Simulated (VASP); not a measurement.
# Be3CdTe4 (R-3m) in VASP: single point with PBE

Aim: the single point of Be3CdTe4 with PBE.

Program: VASP 6.6.1. These are calculated values, not measurements. Logs are shortened: lines on timing, memory, paths and dates and some standing lists are left out, and cuts for length are marked.

**1. The cell of the first run**

It takes space group R-3m (No. 166, trigonal). Conventional cell: a = 6.387 Å, b = 6.387 Å, c = 15.193 Å, α = 90.00°, β = 90.00°, γ = 120.00°. Within 4.1 Å of Be (site symmetry 2/m) lie 6 Te at 3.13 to 3.19 Å and 2 Cd at 3.13 Å and 4 Be at 3.19 Å. Within 4.1 Å of Cd (site symmetry -3m) lie 6 Be at 3.13 Å and 6 Te at 3.19 Å. Te (site symmetry -3m) has 6 Te at 3.13 Å and 6 Be at 3.19 Å within 4.1 Å. Te (site symmetry 2/m) has 4 Be at 3.13 Å and 6 Te at 3.13 to 3.19 Å and 2 Cd at 3.19 Å within 4.1 Å.

The cell was generated, and may not be a known phase.

**2. Single point, PBE**

The input, INCAR:

```
PREC = Accurate
ENCUT = 600
EDIFF = 1E-6
ISMEAR = 0
SIGMA = 0.2
LREAL = F
LASPH = T
NELM = 120
ALGO = Normal
ISIF = 2
LWAVE = F
LCHARG = F
GGA = PE
NBANDS = 31
GGA_COMPAT = F
```

The input, KPOINTS:

```
Automatic mesh
0
Gamma
  3 3 3
```

The input, POSCAR:

```
Be3CdTe4
1.0
    3.1936378201      1.8438476566      5.0643696565
   -3.1936378201      1.8438476566      5.0643696565
    0.0000000000     -3.6876953088      5.0643696581
Be Cd Te
3 1 4
Direct
    0.5000000000      0.5000000000      0.0000000000
    0.0000000000      0.5000000000      0.5000000000
    0.5000000000      0.0000000000      0.5000000000
    0.5000000000      0.5000000000      0.5000000000
    0.0000000000      0.0000000000      0.0000000000
    0.0000000000      0.0000000000      0.5000000000
    0.5000000000      0.0000000000      0.0000000000
    0.0000000000      0.5000000000      0.0000000000
```

Potentials or basis: VASP PAW PBE potentials, release 64 (Be, Cd, Te).

Command:

```bash
cat potpaw_PBE.64/Be/POTCAR potpaw_PBE.64/Cd/POTCAR potpaw_PBE.64/Te/POTCAR > POTCAR
mpirun -np 1 vasp_std > vasp.out
```

OUTCAR:

```text
PREC = Accurate
   ENCUT = 600
   EDIFF = 1E-6
   ISMEAR = 0
   LREAL = F
   LASPH = T
   NELM = 120
   ISIF = 2
   GGA = PE

 ion  position               nearest neighbor table
   1  0.500  0.500  0.000-
   2  0.000  0.500  0.500-
   3  0.500  0.000  0.500-
   4  0.500  0.500  0.500-   6 3.19   6 3.19   7 3.19   7 3.19   8 3.19   8 3.19
   5  0.000  0.000  0.000-   7 3.13   8 3.13   8 3.13   7 3.13   6 3.13   6 3.13
   6  0.000  0.000  0.500-   5 3.13   5 3.13   4 3.19   4 3.19   7 3.19   8 3.19   8 3.19   7 3.19

   7  0.500  0.000  0.000-   5 3.13   5 3.13   8 3.19   8 3.19   4 3.19   6 3.19   6 3.19   4 3.19

   8  0.000  0.500  0.000-   5 3.13   5 3.13   7 3.19   7 3.19   6 3.19   6 3.19   4 3.19   4 3.19

  LATTYP: Found a trigonal (rhomboedric) cell.
 ALAT       =     6.2647375623
 COS(alpha) =     0.4802487339

  Lattice vectors:

 A1 = (   3.1936378201,   1.8438476566,   5.0643696565)
 A2 = (  -3.1936378201,   1.8438476566,   5.0643696565)
 A3 = (   0.0000000000,  -3.6876953088,   5.0643696581)

Analysis of symmetry for initial positions (statically):
=====================================================================
 Subroutine PRICEL returns:
 Original cell was already a primitive cell.

 Routine SETGRP: Setting up the symmetry group for a
 trigonal (rhombohedral) supercell.

 Subroutine GETGRP returns: Found 12 space group operations
 (whereof 12 operations were pure point group operations)
 out of a pool of 12 trial point group operations.

The static configuration has the point symmetry D_3d.

Analysis of symmetry for dynamics (positions and initial velocities):
=====================================================================
 Subroutine PRICEL returns:
 Original cell was already a primitive cell.

 Routine SETGRP: Setting up the symmetry group for a
 trigonal (rhombohedral) supercell.

 Subroutine GETGRP returns: Found 12 space group operations
 (whereof 12 operations were pure point group operations)
 out of a pool of 12 trial point group operations.

The dynamic configuration has the point symmetry D_3d.

 Subroutine INISYM returns: Found 12 space group operations
 (whereof 12 operations are pure point group operations),
 and found     1 'primitive' translations

----------------------------------------------------------------------------------------

                                     Primitive cell

  volume of cell :     178.9317

  direct lattice vectors                    reciprocal lattice vectors
     3.193637820  1.843847657  5.064369657     0.156561272  0.090390693  0.065819313
    -3.193637820  1.843847657  5.064369657    -0.156561272  0.090390693  0.065819313
     0.000000000 -3.687695309  5.064369658     0.000000000 -0.180781385  0.065819313

  length of vectors
     6.264737562  6.264737562  6.264737562     0.192390466  0.192390466  0.192390466

  position of ions in fractional coordinates (direct lattice)
     0.500000000  0.500000000  0.000000000
     0.000000000  0.500000000  0.500000000
     0.500000000  0.000000000  0.500000000
     0.500000000  0.500000000  0.500000000
     0.000000000  0.000000000  0.000000000
     0.000000000  0.000000000  0.500000000
     0.500000000  0.000000000  0.000000000
     0.000000000  0.500000000  0.000000000

  ion indices of the primitive-cell ions
   primitive index   ion index
                 1           1
                 2           2
                 3           3
                 4           4
                 5           5
                 6           6
                 7           7
                 8           8

----------------------------------------------------------------------------------------

 KPOINTS: Automatic mesh

Automatic generation of k-mesh.
 Grid dimensions read from file:
 generate k-points for:    3    3    3

 Generating k-lattice:

  Cartesian coordinates                     Fractional coordinates (reciprocal lattice)
     0.052187091  0.030130231  0.021939771     0.333333333 -0.000000000  0.000000000
    -0.052187091  0.030130231  0.021939771    -0.000000000  0.333333333  0.000000000
     0.000000000 -0.060260462  0.021939771     0.000000000  0.000000000  0.333333333

  Length of vectors
     0.064130155  0.064130155  0.064130155

  Shift w.r.t. Gamma in fractional coordinates (k-lattice)
     0.000000000  0.000000000  0.000000000

 Subroutine IBZKPT returns following result:
 ===========================================

 Found      6 irreducible k-points:

 Following reciprocal coordinates:
            Coordinates               Weight
  0.000000  0.000000  0.000000      1.000000
  0.333333  0.000000  0.000000      6.000000
  0.333333  0.333333  0.000000      6.000000
 -0.333333  0.333333  0.000000      6.000000
  0.333333  0.333333  0.333333      2.000000
 -0.333333  0.333333  0.333333      6.000000
   k-points           NKPTS =      6   k-points in BZ     NKDIM =      6   number of bands    NBANDS=     31
   number of dos      NEDOS =    301   number of ions     NIONS =      8
   total plane-waves  NPLWV = 125000
   dimension x,y,z NGX =    50 NGY =   50 NGZ =   50
   dimension x,y,z NGXF=   100 NGYF=  100 NGZF=  100
   ions per type =               3   1   4
   NGX,Y,Z   is equivalent  to a cutoff of  13.27, 13.27, 13.27 a.u.
   NGXF,Y,Z  is equivalent  to a cutoff of  26.54, 26.54, 26.54 a.u.
 SYSTEM =  unknown system
   PREC   = accura    normal or accurate (medium, high low for compatibility)
   ISTART =      0    job   : 0-new  1-cont  2-samecut
   ICHARG =      2    charge: 1-file 2-atom 10-const
   ISPIN  =      1    spin polarized calculation?
   LNONCOLLINEAR =      F non collinear calculations
   LSORBIT =      F    spin-orbit coupling
   LASPH  =      T    aspherical Exc in radial PAW
   ENCUT  =  600.0 eV  44.10 Ry    6.64 a.u.  12.51 12.51 12.51*2*pi/ulx,y,z
   NELM   =    120;   NELMIN=  2; NELMDL= -5     # of ELM steps
   EDIFF  = 0.1E-05   stopping-criterion for ELM
   LREAL  =      F    real-space projection
   EDIFFG = 0.1E-04   stopping-criterion for IOM
   NSW    =      0    number of steps for IOM
   IBRION =     -1    ionic relax: 0-MD 1-quasi-New 2-CG
   NFREE  =      0    steps in history (QN), initial steepest desc. (CG)
   ISIF   =      2    stress and relaxation
   ISYM   =      2    0-nonsym 1-usesym 2-fastsym
   POTIM  = 0.5000    time-step for ionic-motion
   TEBEG  =    0.0;   TEEND  =   0.0 temperature during run
   PSTRESS=    0.0 pullay stress
   NELECT =      42.0000    total number of electrons
   NUPDOWN=      -1.0000    fix difference up-down
   EMIN   =  10.00;   EMAX   =-10.00  energy-range for DOS
   EFERMI =   0.00;   METHOD = LEGACY
   ISMEAR =     0;   SIGMA  =   0.20  broadening in eV -4-tet -1-fermi 0-gaus
   EFERMI_NEDOS =   21; number of points for ismear=-14 and -15
   IALGO  =     38    algorithm
   IMIX   =      4    mixing-type and parameters
     AMIX     =   0.40;   BMIX     =  1.00
     AMIX_MAG =   1.60;   BMIX_MAG =  1.00
  volume/ion in A,a.u.               =      22.37       150.94
  Fermi-wavevector in a.u.,A,eV,Ry     =   1.009862  1.908363 13.875518  1.019822
  Thomas-Fermi vector in A             =   2.142816
   LORBIT       =      0    0 simple, 1 ext, 2 COOP (PROOUT), +10 PAW based schemes
   GGA     = PE    functional components
   LHFCALC =     F    Hartree Fock is set to
   AEXX    =    0.0000 exact exchange contribution
   IVDW    =     0    specifies the selected vdW correction
   LEPSILON=     F    determine dielectric tensor
   LRPA    =     F    only Hartree local field effects (RPA)
 non-spin polarized calculation
 Gauss-broadening in eV      SIGMA  =   0.20
  energy-cutoff  :      600.00
  volume of cell :      178.93
 maximum number of plane-waves:      5982
 NGX is ok and might be reduce to    50

 number of electron      42.0000000 magnetization

 Free energy of the ion-electron system (eV)
  ---------------------------------------------------
  ext. energy  EPLUGINS =         0.00000000
  ---------------------------------------------------
  free energy    TOTEN  =       -17.96290449 eV

  energy without entropy =      -17.87334601  energy(sigma->0) =      -17.91812525

 E-fermi :   6.4098     XC(G=0):  -9.8588

 val. band max:        6.3801981150   @ k =  -0.3333   0.3333   0.0000
 cond. band min:       6.4299286087   @ k =   0.3333   0.3333   0.0000
 fundamental gap:      0.0497304938
 Fermi energy:         6.4097682470

 k-point     1 :       0.0000    0.0000    0.0000
  band No.  band energies     occupation
      1      -7.7114      2.00000
      2      -4.3873      2.00000
      3      -4.3873      2.00000
      4      -4.0432      2.00000
      5      -2.3290      2.00000
      6      -2.3290      2.00000
[... 23 lines left out ...]
     30      11.8872      0.00000
     31      11.9369      0.00000

 k-point     2 :       0.3333    0.0000    0.0000
  band No.  band energies     occupation
      1      -7.3195      2.00000
      2      -5.4159      2.00000
      3      -4.3647      2.00000
      4      -4.1426      2.00000
      5      -2.4032      2.00000
      6      -2.3987      2.00000
[... 23 lines left out ...]
     30      10.4622      0.00000
     31      11.0046      0.00000

 k-point     3 :       0.3333    0.3333    0.0000
  band No.  band energies     occupation
      1      -7.1359      2.00000
      2      -5.6061      2.00000
      3      -4.4934      2.00000
      4      -4.3687      2.00000
      5      -2.4090      2.00000
      6      -2.4051      2.00000
[... 23 lines left out ...]
     30       9.7886      0.00000
     31      10.8845      0.00000

 k-point     4 :      -0.3333    0.3333    0.0000
  band No.  band energies     occupation
      1      -6.8064      2.00000
      2      -6.0715      2.00000
      3      -4.6267      2.00000
      4      -4.2907      2.00000
      5      -2.4390      2.00000
      6      -2.4381      2.00000
[... 23 lines left out ...]
     30       9.3687      0.00000
     31      10.1724      0.00000

 k-point     5 :       0.3333    0.3333    0.3333
  band No.  band energies     occupation
      1      -7.3109      2.00000
      2      -5.2760      2.00000
      3      -4.4861      2.00000
      4      -4.4861      2.00000
      5      -2.3298      2.00000
      6      -2.3298      2.00000
[... 23 lines left out ...]
     30      10.3366      0.00000
     31      10.3366      0.00000

 k-point     6 :      -0.3333    0.3333    0.3333
  band No.  band energies     occupation
      1      -6.7749      2.00000
      2      -6.1123      2.00000
      3      -4.5174      2.00000
      4      -4.4812      2.00000
      5      -2.4073      2.00000
      6      -2.4034      2.00000
[... 23 lines left out ...]
     30       9.6790      0.00000
     31      10.0361      0.00000

------------------------ aborting loop because EDIFF is reached ----------------------------------------

  FORCE on cell =-STRESS in cart. coord.  units (eV):
  Direction    XX          YY          ZZ          XY          YZ          ZX
  --------------------------------------------------------------------------------------
  -------------------------------------------------------------------------------------
  Total        0.4105783      0.4105783     -0.4059744      0.0000000     -0.0000000      0.0000000
  in kB        3.6763698      3.6763698     -3.6351460      0.0000000     -0.0000000      0.0000000
  external PRESSURE =       1.2391979 kB  Pullay stress =       0.0000000 kB

 VOLUME and BASIS-vectors are now :
 -----------------------------------------------------------------------------
  energy-cutoff  :      600.00
  volume of cell :      178.93
      direct lattice vectors                 reciprocal lattice vectors
     3.193637820  1.843847657  5.064369657     0.156561272  0.090390693  0.065819313
    -3.193637820  1.843847657  5.064369657    -0.156561272  0.090390693  0.065819313
     0.000000000 -3.687695309  5.064369658     0.000000000 -0.180781385  0.065819313

 POSITION                                       TOTAL-FORCE (eV/Angst)
 -----------------------------------------------------------------------------------
      0.00000      1.84385      5.06437        -0.000000      0.000000     -0.000000
     -1.59682     -0.92192      5.06437         0.000000     -0.000000     -0.000000
      1.59682     -0.92192      5.06437         0.000000      0.000000     -0.000000
      0.00000      0.00000      7.59655        -0.000000     -0.000000      0.000000
      0.00000      0.00000      0.00000        -0.000000      0.000000     -0.000000
      0.00000     -1.84385      2.53218        -0.000000     -0.000000     -0.000000
      1.59682      0.92192      2.53218        -0.000000      0.000000     -0.000000
     -1.59682      0.92192      2.53218         0.000000      0.000000     -0.000000
 -----------------------------------------------------------------------------------
    total drift:                               -0.000000      0.000000      0.000000

  FREE ENERGIE OF THE ION-ELECTRON SYSTEM (eV)
  ---------------------------------------------------
  free  energy   TOTEN  =       -17.9629044855 eV

  energy  without entropy=      -17.8733460069  energy(sigma->0) =      -17.91812525
```

It took 43 s on 1 thread of Intel Xeon 8481C, shared host; peak memory 0.35 GiB.

What came out:

```yaml
Free_energy: -17.9629 eV
Pressure: 0.1 GPa
Band_gap_on_the_k_mesh: zero (bands 21 and 22 overlap by 0.53 eV)
```

Stress tensor (GPa, compression positive):
```
 0.37  0.00  0.00
 0.00  0.37  0.00
 0.00  0.00 -0.36
```

Caveat: the k points lie up to 0.40 Å⁻¹ apart, too coarse for converged energies and pressures of a metal; semilocal functionals underestimate gaps, and a narrow one can read as zero; spin-orbit coupling is left out, which moves the levels of the heavy elements.

The gap in the log of VASP goes by the Fermi energy; the results here count the filled bands.